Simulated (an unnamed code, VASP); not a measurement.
**Two plane-wave programs on SiC**

```
CELL_PARAMETERS angstrom
4.37085 -0.01910 0.05537
0.01910 -4.27498 -0.00018
-0.05537 -0.00018 -4.36399
ATOMIC_POSITIONS crystal
Si 0.99134 0.49739 0.50238
Si 0.50197 0.00281 0.49753
Si 0.50614 0.49894 0.99013
Si 0.00412 0.00387 0.00295
C 0.74658 0.75469 0.74732
C 0.25509 0.24481 0.75997
C 0.25836 0.74815 0.25649
C 0.73639 0.24934 0.24323
```

Change from the starting cell: all atoms moved at random (sigma 0.03 Å a component), cell strained at random (sigma 0.01).

Alike in both runs: task single point; functional PBE; k mesh 6 × 6 × 6; occupations gaussian, width 0.05 eV; no spin polarisation.

```csv
,VASP,unnamed code
version,VASP 6.6.1,unnamed code
potentials or method,"VASP PAW PBE potentials, release 64 (Si, C)","scalar-relativistic, plane waves, PAW"
plane-wave cutoff (eV),520,420
valence electrons in the cell,32,32
```

```tsv
	VASP	unnamed code	unnamed code less VASP
gap on the k mesh at the Fermi level (eV)	0.92	0.92	+0.003
least direct gap on the mesh (eV)	0.92	0.92	+0.003
pressure (GPa)	7.2	7.3	+0.07
traceless stress, the component that is largest in VASP (GPa)	-6.89	-6.86	+0.031
rms of the force components (eV/Å)	0.701	0.701	+0.0009
```

Atom by atom the forces differ by 0.002 eV/Å (rms over components). The functional is the same, so the differences come from potentials, cutoffs and numerics.

Time and hardware:

|  | VASP | unnamed code |
| --- | --- | --- |
| wall time | not given | 32 s |
| run on | 1 core | 1 thread |
| processor | Intel Xeon 6975P-C (Granite Rapids) | Intel Xeon at 2.7 GHz |
| launch command | `mpirun -np 1 vasp_std > vasp.out` | `dft run input.yaml --threads 1 --pin off --max-ram 2560MiB --backend cpu --events-out ev --progress --plain --runs-dir out` |

Each run was timed once on a host shared with other jobs, which can slow it. A run may also have computed things that aren't shown. The unnamed code was a development build.
